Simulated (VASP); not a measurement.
A run of VASP 6.6.1:

The input POSCAR:

```
Y
1.0
    3.6474000013      0.0000000000      0.0000000000
   -1.8237000006      3.1587410589      0.0000000000
    0.0000000000      0.0000000000     20.5959000000
Y
4
Direct
    0.3333333333      0.6666666667      0.2925149720
    0.6666666667      0.3333333333      0.4290819556
    0.3333333333      0.6666666667      0.5709180936
    0.6666666667      0.3333333333      0.7074849788
```

File INCAR.step1:

```
PREC = Accurate ; ENCUT = 520
ISMEAR = -1 ; SIGMA = 0.15
LREAL = False ; LASPH = True
NELM = 100 ; LDIPOL = True
IDIPOL = 3 ; DIPOL = 0.5 0.5 0.500
NBANDS = 30 ; GGA = PE
ALGO = Normal ; EDIFF = 1E-4
LWAVE = True ; LCHARG = False
```

File INCAR.step2:

```
PREC = Accurate ; ENCUT = 520
EDIFF = 1E-6 ; ISMEAR = -1
SIGMA = 0.15 ; LREAL = False
LASPH = True ; NELM = 100
ALGO = Normal ; ISIF = 2
LWAVE = False ; LCHARG = False
LDIPOL = True ; IDIPOL = 3
DIPOL = 0.5 0.5 0.500 ; METAGGA = R2SCAN
LMIXTAU = True ; NBANDS = 30
ISTART = 1
```

Contents of KPOINTS:

```
Automatic mesh
0
Gamma
  5 5 1
```

Potentials or basis: VASP PAW PBE potentials, release 64 (Y_sv).

Run with:

```sh
$ cat potpaw_PBE.64/Y_sv/POTCAR > POTCAR
$ cp INCAR.step1 INCAR
$ mpirun -np 1 vasp_std > vasp.out
$ cp INCAR.step2 INCAR
$ mpirun -np 1 vasp_std > vasp.out
```

Hardware: 1 thread of AMD EPYC 7R13 Processor (Zen 3) (shared host).

Task: How long does it take, and how much memory?

Result: Run time: 8.6 min on 1 thread of AMD EPYC 7R13 Processor (Zen 3), on a shared host, peak memory 0.36 GiB. Counts: k points 5.
